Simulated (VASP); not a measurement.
A run of VASP 6.6.1 is set up as follows.

File INCAR:

```
SYSTEM = NaHF2
PREC = Accurate
ENCUT = 600
EDIFF = 1E-6
ISMEAR = 0
SIGMA = 0.01
LREAL = .False.
LASPH = .True.
NELM = 120
ALGO = Normal
ISIF = 2
LWAVE = .False.
LCHARG = .False.
GGA = PS
IVDW = 12
NBANDS = 19
GGA_COMPAT = .False.
```

File KPOINTS:

```
Automatic mesh
0
Gamma
  5 5 5
  0 0 0
```

The input POSCAR:

```
NaHF2
1.0
    2.4771947863     -2.7974238929      0.0000000000
    2.4771947863      2.7974238929      0.0000000000
   -0.5048967348      0.0000000000      3.1309320125
Na H F
1 1 2
Direct
    0.2614540340      0.7385459660      0.5000000000
    0.9016868346      0.0983131654      0.0000000000
    0.1297258997      0.2887647683      0.8996798592
    0.7112352317      0.8702741003      0.1003201408
```

Potentials or basis: VASP PAW PBE potentials, release 64 (Na_pv, H, F).

Command:

```console
$ cat potpaw_PBE.64/Na_pv/POTCAR potpaw_PBE.64/H/POTCAR potpaw_PBE.64/F/POTCAR > POTCAR
$ mpirun -np 1 vasp_std > vasp.out
```

(1) What does it give for the pressure?

(2) Estimate the dispersion energy per atom.

## Answers

(1) 0.0 GPa.

(2) -0.076 eV.

Caveat: three body term missing; the PAW data sets were made with another functional, which shifts forces and pressure a little.

Cost: the PBEsol+D3(BJ) single point behind this (4 atoms in its input) needed 14 s on one MPI rank of AMD EPYC 9R45 (Zen 5). The host was shared with other jobs.
